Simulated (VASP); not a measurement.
# Be2BH6 (Fm-3m) in VASP: notebook

Be2BH6 is run at these levels: PBE; tasks: relaxation of cell and atoms, single point.

All numbers are computed with VASP 6.6.1; they aren't measurements. Logs are shortened: lines on timing, memory, paths and dates and some standing lists are left out, and cuts for length are marked.

## (1) The cell of the first run

It takes space group Fm-3m (No. 225, cubic). The conventional cell has a = 6.667 Å, b = 6.667 Å, c = 6.667 Å, α = 90.00°, β = 90.00°, γ = 90.00°. Be (site symmetry -43m) has 12 H at 2.36 Å and 4 B at 2.89 Å within 3.1 Å. B (site symmetry m-3m) has 6 H at 1.67 Å within 2.2 Å. Within 2.2 Å of H (site symmetry 4mm) lie 1 B at 1.67 Å.

## (2) Relaxation of cell and atoms, PBE (atoms taken out)

File INCAR:

```
PREC = Accurate
ENCUT = 600
EDIFF = 1E-7
ISMEAR = 0
SIGMA = 0.1
LREAL = F
LASPH = T
NELM = 120
ALGO = Normal
ISIF = 3
LWAVE = F
LCHARG = F
GGA = PE
IBRION = 2
NSW = 90
EDIFFG = -0.04
GGA_COMPAT = F
NELMIN = 4
```

File KPOINTS:

```
Automatic mesh
0
Gamma
  4 4 4
```

File POSCAR:

```
Be2BH6
1.0
    0.0000000000      3.3333617500      3.3333617500
    3.3333617500      0.0000000000      3.3333617500
    3.3333617500      3.3333617500      0.0000000000
Be B H
2 1 6
Direct
    0.2500000000      0.2500000000      0.2500000000
    0.7500000000      0.7500000000      0.7500000000
    0.0000000000      0.0000000000      0.0000000000
    0.7500000000      0.2500000000      0.2500000000
    0.2500000000      0.7500000000      0.7500000000
    0.2500000000      0.7500000000      0.2500000000
    0.7500000000      0.2500000000      0.7500000000
    0.2500000000      0.2500000000      0.7500000000
    0.7500000000      0.7500000000      0.2500000000
```

Potentials or basis: VASP PAW PBE potentials, release 64 (Be, B, H).

Command:

```sh
$ cat potpaw_PBE.64/Be/POTCAR potpaw_PBE.64/B/POTCAR potpaw_PBE.64/H/POTCAR > POTCAR
$ mpirun -np 1 vasp_std > vasp.out
```

OUTCAR:

```text
PREC = Accurate
   ENCUT = 600
   EDIFF = 1E-7
   ISMEAR = 0
   LREAL = F
   LASPH = T
   NELM = 120
   ISIF = 3
   GGA = PE
   IBRION = 2
   NSW = 90
   EDIFFG = -0.04
   NELMIN = 4

 ion  position               nearest neighbor table
   1  0.250  0.250  0.250-
   2  0.750  0.750  0.750-
   3  0.000  0.000  0.000-
   4  0.750  0.250  0.250-
   5  0.250  0.750  0.750-
   6  0.250  0.750  0.250-
   7  0.750  0.250  0.750-
   8  0.250  0.250  0.750-
   9  0.750  0.750  0.250-

  LATTYP: Found a face centered cubic cell.
 ALAT       =     6.6667235000

  Lattice vectors:

 A1 = (   0.0000000000,   3.3333617500,   3.3333617500)
 A2 = (   3.3333617500,   0.0000000000,   3.3333617500)
 A3 = (   3.3333617500,   3.3333617500,   0.0000000000)

Analysis of symmetry for initial positions (statically):
=====================================================================
 Subroutine PRICEL returns:
 Original cell was already a primitive cell.

 Routine SETGRP: Setting up the symmetry group for a
 face centered cubic supercell.

 Subroutine GETGRP returns: Found 48 space group operations
 (whereof 48 operations were pure point group operations)
 out of a pool of 48 trial point group operations.

The static configuration has the point symmetry O_h .

Analysis of symmetry for dynamics (positions and initial velocities):
=====================================================================
 Subroutine PRICEL returns:
 Original cell was already a primitive cell.

 Routine SETGRP: Setting up the symmetry group for a
 face centered cubic supercell.

 Subroutine GETGRP returns: Found 48 space group operations
 (whereof 48 operations were pure point group operations)
 out of a pool of 48 trial point group operations.

The dynamic configuration has the point symmetry O_h .

 Subroutine INISYM returns: Found 48 space group operations
 (whereof 48 operations are pure point group operations),
 and found     1 'primitive' translations

----------------------------------------------------------------------------------------

                                     Primitive cell

  volume of cell :      74.0760

  direct lattice vectors                    reciprocal lattice vectors
     0.000000000  3.333361750  3.333361750    -0.149998721  0.149998721  0.149998721
     3.333361750  0.000000000  3.333361750     0.149998721 -0.149998721  0.149998721
     3.333361750  3.333361750  0.000000000     0.149998721  0.149998721 -0.149998721

  length of vectors
     4.714085395  4.714085395  4.714085395     0.259805406  0.259805406  0.259805406

  position of ions in fractional coordinates (direct lattice)
     0.250000000  0.250000000  0.250000000
     0.750000000  0.750000000  0.750000000
     0.000000000  0.000000000  0.000000000
     0.750000000  0.250000000  0.250000000
     0.250000000  0.750000000  0.750000000
     0.250000000  0.750000000  0.250000000
     0.750000000  0.250000000  0.750000000
     0.250000000  0.250000000  0.750000000
     0.750000000  0.750000000  0.250000000

  ion indices of the primitive-cell ions
   primitive index   ion index
                 1           1
                 2           2
                 3           3
                 4           4
                 5           5
                 6           6
                 7           7
                 8           8
                 9           9

----------------------------------------------------------------------------------------

 KPOINTS: Automatic mesh

Automatic generation of k-mesh.
 Grid dimensions read from file:
 generate k-points for:    4    4    4

 Generating k-lattice:

  Cartesian coordinates                     Fractional coordinates (reciprocal lattice)
    -0.037499680  0.037499680  0.037499680     0.250000000  0.000000000  0.000000000
     0.037499680 -0.037499680  0.037499680     0.000000000  0.250000000  0.000000000
     0.037499680  0.037499680 -0.037499680     0.000000000  0.000000000  0.250000000

  Length of vectors
     0.064951352  0.064951352  0.064951352

  Shift w.r.t. Gamma in fractional coordinates (k-lattice)
     0.000000000  0.000000000  0.000000000

 Subroutine IBZKPT returns following result:
 ===========================================

 Found      8 irreducible k-points:

 Following reciprocal coordinates:
            Coordinates               Weight
  0.000000  0.000000  0.000000      1.000000
  0.250000  0.000000  0.000000      8.000000
  0.500000  0.000000  0.000000      4.000000
  0.250000  0.250000  0.000000      6.000000
  0.500000  0.250000  0.000000     24.000000
 -0.250000  0.250000  0.000000     12.000000
  0.500000  0.500000  0.000000      3.000000
 -0.250000  0.500000  0.250000      6.000000
   k-points           NKPTS =      8   k-points in BZ     NKDIM =      8   number of bands    NBANDS=     11
   number of dos      NEDOS =    301   number of ions     NIONS =      9
   total plane-waves  NPLWV =  64000
[... 30 lines left out ...]
   ISMEAR =     0;   SIGMA  =   0.10  broadening in eV -4-tet -1-fermi 0-gaus
   EFERMI_NEDOS =   21; number of points for ismear=-14 and -15
   IALGO  =     38    algorithm
   IMIX   =      4    mixing-type and parameters
     AMIX     =   0.40;   BMIX     =  1.00
     AMIX_MAG =   1.60;   BMIX_MAG =  1.00
  volume/ion in A,a.u.               =       8.23        55.54
  Fermi-wavevector in a.u.,A,eV,Ry     =   0.916565  1.732058 11.430150  0.840092
  Thomas-Fermi vector in A             =   2.041435
   LORBIT       =      0    0 simple, 1 ext, 2 COOP (PROOUT), +10 PAW based schemes
   GGA     = PE    functional components
   LHFCALC =     F    Hartree Fock is set to
   AEXX    =    0.0000 exact exchange contribution
   IVDW    =     0    specifies the selected vdW correction
   LEPSILON=     F    determine dielectric tensor
   LRPA    =     F    only Hartree local field effects (RPA)
 conjugate gradient relaxation of ions
 non-spin polarized calculation
 Gauss-broadening in eV      SIGMA  =   0.10
  energy-cutoff  :      600.00
  volume of cell :       74.08
 maximum number of plane-waves:      2493
 NGX is ok and might be reduce to    40

--------------------------------------- Ionic step        1  -------------------------------------------

 number of electron      12.9999998 magnetization

 Free energy of the ion-electron system (eV)
  ---------------------------------------------------
  ext. energy  EPLUGINS =         0.00000000
  ---------------------------------------------------
  free energy    TOTEN  =       -24.46003469 eV

  energy without entropy =      -24.44705371  energy(sigma->0) =      -24.45354420

------------------------ aborting loop because EDIFF is reached ----------------------------------------

  FORCE on cell =-STRESS in cart. coord.  units (eV):
  Direction    XX          YY          ZZ          XY          YZ          ZX
  --------------------------------------------------------------------------------------
  -------------------------------------------------------------------------------------
  Total      -10.4519438    -10.4519438    -10.4519438      0.0000000      0.0000000     -0.0000000
  in kB     -226.0634275   -226.0634275   -226.0634275      0.0000000      0.0000000     -0.0000000
  external PRESSURE =    -226.0634275 kB  Pullay stress =       0.0000000 kB
[... 71 lines left out ...]
  energy  without entropy=      -26.1233974439  energy(sigma->0) =      -26.13116688

--------------------------------------- Ionic step        3  -------------------------------------------

 number of electron      13.0000000 magnetization

 E-fermi :   3.8057     XC(G=0):  -9.8502

 val. band max:        3.7720089247   @ k =   0.5000   0.2500   0.0000
 cond. band min:       4.2269284365   @ k =   0.2500   0.2500   0.0000
 fundamental gap:      0.4549195118
 Fermi energy:         3.8057472777

 k-point     1 :       0.0000    0.0000    0.0000
  band No.  band energies     occupation
      1      -9.9106      2.00000
      2      -2.0325      2.00000
      3      -2.0325      2.00000
      4      -2.0325      2.00000
      5       3.3029      2.00000
      6       3.6871      1.90663
      7       3.6871      1.90663
      8       3.6871      1.90663
      9       3.7262      1.73927
     10       3.7262      1.73927
     11       7.2127      0.00000
[... 179 lines left out ...]
  energy  without entropy=      -26.9254744924  energy(sigma->0) =      -26.93535379

--------------------------------------- Ionic step        5  -------------------------------------------

 number of electron      13.0000001 magnetization

 E-fermi :   4.1595     XC(G=0):  -9.9905

 val. band max:        4.1276873795   @ k =   0.5000   0.2500   0.0000
 cond. band min:       4.5878532150   @ k =   0.2500   0.2500   0.0000
 fundamental gap:      0.4601658355
 Fermi energy:         4.1595432718

 k-point     1 :       0.0000    0.0000    0.0000
  band No.  band energies     occupation
      1     -10.0112      2.00000
      2      -1.9491      2.00000
      3      -1.9491      2.00000
      4      -1.9491      2.00000
      5       3.7380      2.00000
      6       3.9361      1.99842
      7       3.9361      1.99842
      8       3.9361      1.99842
      9       4.0624      1.83047
     10       4.0624      1.83047
     11       7.4292      0.00000
[... 265 lines left out ...]
  energy  without entropy=      -27.3781528752  energy(sigma->0) =      -27.38779610

--------------------------------------- Ionic step        9  -------------------------------------------

 number of electron      13.0000000 magnetization

 Free energy of the ion-electron system (eV)
  ---------------------------------------------------
  ext. energy  EPLUGINS =         0.00000000
  ---------------------------------------------------
  free energy    TOTEN  =       -27.39734858 eV

  energy without entropy =      -27.37806207  energy(sigma->0) =      -27.38770533

 E-fermi :   5.7657     XC(G=0): -10.6257

 val. band max:        5.7352386093   @ k =   0.5000   0.2500   0.0000
 cond. band min:       6.1600912001   @ k =   0.2500   0.2500   0.0000
 fundamental gap:      0.4248525907
 Fermi energy:         5.7656997619

 k-point     1 :       0.0000    0.0000    0.0000
  band No.  band energies     occupation
      1      -9.7579      2.00000
      2      -0.5731      2.00000
      3      -0.5731      2.00000
      4      -0.5731      2.00000
      5       4.9509      2.00000
      6       4.9509      2.00000
      7       4.9509      2.00000
      8       5.3628      2.00000
      9       5.5200      1.99949
     10       5.5200      1.99949
     11       8.2358      0.00000
[... 132 lines left out ...]
  FREE ENERGIE OF THE ION-ELECTRON SYSTEM (eV)
  ---------------------------------------------------
  free  energy   TOTEN  =       -27.3973485799 eV

  energy  without entropy=      -27.3780620719  energy(sigma->0) =      -27.38770533

 reached required accuracy - stopping structural energy minimisation
```

Run time: 71 s. Hardware: 1 thread of AMD EPYC 7R43 (Zen 3), shared host; peak memory 0.21 GiB.

What came out:

```
Free energy                           : -27.3973 eV
Relaxed volume                        : 4.86 Å³/atom
Relaxed cell                          : a = 3.955 Å, b = 3.955 Å, c = 3.955 Å, α = 60.00°, β = 60.00°, γ = 60.00°
Space group after relaxing (to 0.1 Å) : Fm-3m (No. 225)
Energy gained by relaxing             : 326.4 meV/atom
Ionic steps                           : 9
Pressure after relaxing               : 0.9 GPa
Band gap on the k mesh                : zero (an odd number of electrons rules out a gap without spin polarisation)
```

The path:
```csv
step,energy change (eV),largest force (eV/Å),pressure (GPa),volume (Å³)
1,0.0000,0.8829,-22.61,74.08
2,-1.6789,0.3114,-17.86,62.31
3,-2.4360,0.5701,-8.50,53.27
4,-2.4852,0.9970,-2.88,50.25
5,-2.4869,0.8887,-4.36,50.96
6,-2.7502,0.5737,-3.31,48.29
7,-2.9342,0.0216,1.56,43.31
8,-2.9374,0.0501,0.77,43.88
9,-2.9373,0.0336,0.95,43.75
```

Final structure:
```
Be B H
1.0
     0.00000    2.79665    2.79665
     2.79665    0.00000    2.79665
     2.79665    2.79665    0.00000
Be B H
2 1 6
Direct
  0.25000 0.25000 0.25000
  0.75000 0.75000 0.75000
  0.00000 0.00000 0.00000
  0.74205 0.25795 0.25795
  0.25795 0.74205 0.74205
  0.25795 0.74205 0.25795
  0.74205 0.25795 0.74205
  0.25795 0.25795 0.74205
  0.74205 0.74205 0.25795
```

Levels at points of the mesh, in eV from the Fermi level:
```tsv
k point	band 3	band 4	band 5	band 6	band 7	band 8	band 9	band 10
(0.00, 0.00, 0.00)	-6.34	-6.34	-0.81	-0.81	-0.81	-0.40	-0.25	-0.25
(0.50, 0.00, 0.00)	-6.60	-6.60	-3.76	-3.76	-0.62	1.13	4.76	4.76
(0.50, 0.50, 0.00)	-8.61	-8.61	-6.97	-1.77	1.22	5.04	5.04	5.18
```

Caveat: the k points lie up to 0.49 Å⁻¹ apart in the final cell, too coarse for converged energies and pressures of a metal; the cell differs from its parent crystal (atoms taken out); the volume moved by over 15 % at a fixed basis, so the end points are rough; an odd number of electrons without spin polarisation forces a metal; a magnetic or distorted state may lie lower.

## (3) Single point, PBE (atoms taken out)

File INCAR:

```
PREC = Accurate
ENCUT = 600
EDIFF = 1E-6
ISMEAR = 0
SIGMA = 0.1
LREAL = F
LASPH = T
NELM = 120
ALGO = Normal
ISIF = 2
LWAVE = F
LCHARG = F
GGA = PE
NBANDS = 16
GGA_COMPAT = F
```

File KPOINTS:

```
regular mesh
0
Gamma
  4 4 4
```

POSCAR is that of step 2.

Potentials or basis: VASP PAW PBE potentials, release 64 (Be, B, H).

Command:

```sh
$ cat potpaw_PBE.64/Be/POTCAR potpaw_PBE.64/B/POTCAR potpaw_PBE.64/H/POTCAR > POTCAR
$ mpirun -np 1 vasp_std > vasp.out
```

Wall time 26 s (1 thread of Intel Xeon 8481C, shared host); peak memory 0.23 GiB.

The run converged. Its results:

* Free energy: -24.4600 eV
* Pressure: -22.6 GPa
* Band gap on the k mesh: zero (an odd number of electrons rules out a gap without spin polarisation)

Levels at points of the mesh, in eV from the Fermi level:
```csv
k point,band 2,band 3,band 4,band 5,band 6,band 7,band 8,band 9,band 10,band 11
"(0.00, 0.00, 0.00)",-4.08,-4.08,-4.08,-1.11,0.06,0.06,0.57,0.57,0.57,1.82
"(0.50, 0.00, 0.00)",-7.49,-4.20,-4.20,-1.89,-1.89,-1.06,1.32,3.35,3.91,3.91
"(0.50, 0.50, 0.00)",-6.70,-5.38,-5.38,-4.12,-1.23,0.81,2.73,4.02,4.02,4.28
```

Caveat: the k points lie up to 0.41 Å⁻¹ apart, too coarse for converged energies and pressures of a metal; the cell differs from its parent crystal (atoms taken out); an odd number of electrons without spin polarisation forces a metal; a magnetic or distorted state may lie lower.

## (4) Relaxation of cell and atoms, PBE (atoms taken out)

File INCAR:

```
SYSTEM = Be2BH6
PREC = Accurate
ENCUT = 600
EDIFF = 1E-7
ISMEAR = 0
SIGMA = 0.1
LREAL = .False.
LASPH = .True.
NELM = 120
ALGO = Normal
ISIF = 3
LWAVE = .False.
LCHARG = .False.
GGA = PE
IBRION = 2
NSW = 90
EDIFFG = -0.04
GGA_COMPAT = .False.
NELMIN = 4
```

File KPOINTS:

```
Automatic mesh
0
Gamma
  6 6 6
  0 0 0
```

File POSCAR:

```
Be2BH6
1.0
    0.0000000000      2.8064719362      2.8064719362
    2.8064719362      0.0000000000      2.8064719362
    2.8064719362      2.8064719362      0.0000000000
Be B H
2 1 6
Direct
    0.2500000000      0.2500000000      0.2500000000
    0.7500000000      0.7500000000      0.7500000000
    0.0000000000      0.0000000000      0.0000000000
    0.7419835953      0.2580164047      0.2580164047
    0.2580164047      0.7419835953      0.7419835953
    0.2580164047      0.7419835953      0.2580164047
    0.7419835953      0.2580164047      0.7419835953
    0.2580164047      0.2580164047      0.7419835953
    0.7419835953      0.7419835953      0.2580164047
```

Command:

```sh
$ cat potpaw_PBE.64/Be/POTCAR potpaw_PBE.64/B/POTCAR potpaw_PBE.64/H/POTCAR > POTCAR
$ mpirun -np 1 vasp_std > vasp.out
```

Run time: 11 s. Hardware: 1 thread of Intel Xeon 8481C, shared host; peak memory 0.17 GiB.

Results (log left out):

* Free energy: -27.3973 eV
* Relaxed volume: 4.87 Å³/atom
* Relaxed cell: a = 3.958 Å, b = 3.958 Å, c = 3.958 Å, α = 60.00°, β = 60.00°, γ = 60.00°
* Space group after relaxing (to 0.1 Å): Fm-3m (No. 225)
* Energy gained by relaxing: 0.4 meV/atom
* Ionic steps: 2
* Pressure after relaxing: -1.0 GPa
* Largest force after relaxing: 0.034 eV/Å
* Band gap on the k mesh: zero (an odd number of electrons rules out a gap without spin polarisation)

Forces in eV/Å, atoms in the order of the input:
```
Be   0.000  0.000  0.000
Be   0.000  0.000  0.000
B    0.000  0.000  0.000
H    0.034  0.000  0.000
H   -0.034  0.000  0.000
H    0.000  0.034  0.000
H    0.000 -0.034  0.000
H    0.000  0.000  0.034
H    0.000  0.000 -0.034
```

Step by step:
```
step  energy change (eV)  largest force (eV/Å)  pressure (GPa)  volume (Å³)
   1              0.0000                0.0137           -1.87        44.21
   2             -0.0034                0.0335           -1.03        43.84
```

Final structure:
```xyz
9
Lattice="0.0000 2.7987 2.7987 2.7987 0.0000 2.7987 2.7987 2.7987 0.0000" Properties=species:S:1:pos:R:3 pbc="T T T"
Be    1.3993    1.3993    1.3993
Be    4.1980    4.1980    4.1980
B     5.5974    2.7987    2.7987
H     1.4449    2.7987    2.7987
H     4.1525    2.7987    2.7987
H     2.7987    1.4449    2.7987
H     2.7987    4.1525    2.7987
H     2.7987    2.7987    1.4449
H     2.7987    2.7987    4.1525
```

Levels at points of the mesh, in eV from the Fermi level:
| k point | band 3 | band 4 | band 5 | band 6 | band 7 | band 8 | band 9 | band 10 |
| --- | --- | --- | --- | --- | --- | --- | --- | --- |
| (0.00, 0.00, 0.00) | -6.30 | -6.30 | -0.75 | -0.75 | -0.75 | -0.41 | -0.19 | -0.19 |
| (0.50, 0.00, 0.00) | -6.56 | -6.56 | -3.70 | -3.70 | -0.59 | 1.17 | 4.81 | 4.81 |
| (0.50, 0.50, 0.00) | -8.56 | -8.56 | -6.92 | -1.71 | 1.27 | 5.04 | 5.04 | 5.18 |

Caveat: the cell differs from its parent crystal (atoms taken out); an odd number of electrons without spin polarisation forces a metal; a magnetic or distorted state may lie lower.

## (5) Summary

| task | cell | k mesh | gap on the mesh (eV) | pressure (GPa) |
| --- | --- | --- | --- | --- |
| relaxation of cell and atoms | relaxed from a = 4.714 Å, angles 60.0°, 9 atoms, atomic positions A | 4 × 4 × 4 | none | 0.9 |
| single point | a = 4.714 Å, angles 60.0°, 9 atoms, atomic positions A | 4 × 4 × 4 | none | -22.6 |
| relaxation of cell and atoms | relaxed from a = 3.969 Å, angles 60.0°, 9 atoms, atomic positions B | 6 × 6 × 6 | none | -1.0 |

Alike in all rows: level PBE; potentials or basis VASP PAW PBE potentials, release 64 (Be, B, H); no spin polarisation; cutoff (eV) 600; smearing gaussian 0.1 eV.

Caveats: some runs use coarse meshes; an odd number of electrons without spin polarisation forces a metal; a magnetic or distorted state may lie lower; the volume moved by over 15 % at a fixed basis, so the end points are rough (at least some runs).

Total energies depend on the potentials used, so only differences within one code and one set of settings carry meaning.

The gap in the log of VASP goes by the Fermi energy; the results here count the filled bands.